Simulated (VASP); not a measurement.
# SnS2: single point with PBE

Crystal: SnS2.

```xyz
48
Lattice="1.8516 -9.6210 6.8277 9.2578 3.2070 -6.8277 -1.8516 9.6210 6.8277" Properties=species:S:1:pos:R:3 pbc="T T T"
Sn    1.8516   -3.2070    6.8277
Sn    0.0000    0.0000    0.0000
Sn    0.0000    0.0000    6.8277
Sn    5.5547   -3.2070    0.0000
Sn    3.7031    0.0000    0.0000
Sn    3.7031    0.0000    6.8277
Sn    1.8516    3.2070    0.0000
Sn    1.8516    3.2070    6.8277
Sn    0.0000    6.4140    6.8277
Sn    9.2578   -3.2070    0.0000
Sn    7.4062    0.0000    0.0000
Sn    5.5547    3.2070    0.0000
Sn    5.5547    3.2070    6.8277
Sn    3.7031    6.4140    0.0000
Sn    7.4062    6.4140    0.0000
Sn    5.5547    9.6210    0.0000
S     1.8516   -1.0690    8.3055
S     0.0000    2.1380    1.4779
S     0.0000    2.1380    8.3055
S     5.5547   -1.0690    1.4779
S     3.7031    2.1380    1.4779
S     3.7031    2.1380    8.3055
S     1.8516    5.3450    1.4779
S     1.8516    5.3450    8.3055
S     1.8516   -1.0690    1.4779
S     9.2578   -1.0690    1.4779
S     7.4062    2.1380    1.4779
S     5.5547    5.3450    1.4779
S     7.4062   -4.2760    1.4779
S     3.7031    8.5520    1.4779
S     7.4062    8.5520    1.4779
S     5.5547   11.7590    1.4779
S     1.8516    7.4830    5.3498
S     1.8516    1.0690    5.3498
S     3.7031   -8.5520    5.3498
S     7.4062   -2.1380    5.3498
S     5.5547    1.0690    5.3498
S     5.5547    1.0690   -1.4779
S     3.7031    4.2760    5.3498
S     5.5547   -5.3450    5.3498
S     3.7031   -2.1380    5.3498
S     0.0000    4.2760    5.3498
S     9.2578    1.0690    5.3498
S     7.4062    4.2760    5.3498
S     7.4062    4.2760   -1.4779
S     7.4062   -2.1380   -1.4779
S     1.8516   -5.3450    5.3498
S     9.2578    1.0690   -1.4779
```

```yaml
Program: VASP 6.6.1
Task: single point
Functional: PBE
Potentials_or_basis: VASP PAW PBE potentials, release 64 (Sn_d, S)
Cutoff: 500 eV
k_mesh: 1 × 1 × 1
Occupations: gaussian, width 0.01 eV
Spin: no spin polarisation
```

```yaml
Pressure: 0.0 GPa
Largest_force: 0.050 eV/Å
Band_gap_on_the_k_mesh: 1.62 eV
```

Forces in eV/Å, atoms in the order of the input:
```
Sn   0.000  0.000  0.000
Sn   0.000  0.000  0.000
Sn   0.000  0.000  0.000
Sn   0.000  0.000  0.000
Sn   0.000  0.000  0.000
Sn   0.000  0.000  0.000
Sn   0.000  0.000  0.000
Sn   0.000  0.000  0.000
Sn   0.000  0.000  0.000
Sn   0.000  0.000  0.000
Sn   0.000  0.000  0.000
Sn   0.000  0.000  0.000
Sn   0.000  0.000  0.000
Sn   0.000  0.000  0.000
Sn   0.000  0.000  0.000
Sn   0.000  0.000  0.000
S    0.000  0.000 -0.050
S    0.000  0.000 -0.050
S    0.000  0.000 -0.050
S    0.000  0.000 -0.050
S    0.000  0.000 -0.050
S    0.000  0.000 -0.050
S    0.000  0.000 -0.050
S    0.000  0.000 -0.050
S    0.000  0.000 -0.050
S    0.000  0.000 -0.050
S    0.000  0.000 -0.050
S    0.000  0.000 -0.050
S    0.000  0.000 -0.050
S    0.000  0.000 -0.050
S    0.000  0.000 -0.050
S    0.000  0.000 -0.050
S    0.000  0.000  0.050
S    0.000  0.000  0.050
S    0.000  0.000  0.050
S    0.000  0.000  0.050
S    0.000  0.000  0.050
S    0.000  0.000  0.050
S    0.000  0.000  0.050
S    0.000  0.000  0.050
S    0.000  0.000  0.050
S    0.000  0.000  0.050
S    0.000  0.000  0.050
S    0.000  0.000  0.050
S    0.000  0.000  0.050
S    0.000  0.000  0.050
S    0.000  0.000  0.050
S    0.000  0.000  0.050
```

Stress tensor (GPa, compression positive):
```
-0.02  0.12  0.01
 0.12  0.12  0.00
 0.01  0.00 -0.18
```

Levels at points of the mesh, in eV from the valence-band top:
```csv
k point,band 205,band 206,band 207,band 208,band 209,band 210,band 211,band 212
"(0.00, 0.00, 0.00)",-0.04,-0.03,0.00,0.00,1.62,1.62,1.70,2.13
```

Run time: 15 min on 1 thread of Oxide Virtual Turin-like Processor, on a shared host, peak memory 1.2 GiB.

Caveat: the k points lie up to 0.65 Å⁻¹ apart; spin-orbit coupling is left out, which moves the levels of the heavy elements. A k mesh can miss the band edges.
